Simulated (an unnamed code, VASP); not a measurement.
# Two plane-wave programs on As2CO3

```xyz
6
Lattice="4.0873 0.0000 0.0000 -2.0437 3.5397 0.0000 0.0000 0.0000 4.4157" Properties=species:S:1:pos:R:3 pbc="T T T"
As    2.0437    1.1799    3.2203
As    0.0000    2.3598    1.1953
C     0.0000    0.0000    0.0000
O     0.0000    0.0000    2.2078
O     2.0437    1.1799    1.4391
O     0.0000    2.3598    2.9765
```

Change from the starting cell: species swapped into the Li3NdSb2 type (P-3m1, No. 164).

Alike in both runs: functional PBE; k mesh 6 × 6 × 4; occupations gaussian, width 0.1 eV; no spin polarisation.

The unnamed code relaxed the structure, and its values are those at the end. VASP's run is a single point on that final structure, the one shown.

```csv
,VASP,unnamed code
version,VASP 6.6.1,unnamed code
potentials or method,"VASP PAW PBE potentials, release 64 (As, C, O)","scalar-relativistic, plane waves, PAW"
plane-wave cutoff (eV),520,420
valence electrons in the cell,32,52
```

```csv
,VASP,unnamed code,unnamed code less VASP
gap on the k mesh at the Fermi level (eV),none,none,-
pressure (GPa),0.4,0.0,-0.44
rms of the force components (eV/Å),0.107,0.002,-0.1053
```

A gap of «none» marks a metal or a gap that the smearing closes. VASP's potentials hold 32 valence electrons a cell and the unnamed code's 52, so a difference there can come from the potentials and not from the codes.

Run times:

|  | unnamed code | VASP |
| --- | --- | --- |
| wall time | 110 s | not given |
| run on | 1 thread | 1 core |
| processor | Arm Neoverse N1 | Intel Xeon 6975P-C (Granite Rapids) |
| launch command | `dft run input.yaml --threads 1 --pin off --max-ram 2560MiB --backend cpu --events-out ev --progress --plain --runs-dir out` | `mpirun -np 1 vasp_std > vasp.out` |

Each run was timed once on a host shared with other jobs, which can slow it. The unnamed code's time covers its whole relaxation, of 14 steps. The unnamed code was a development build. These times show the scale of the cost.
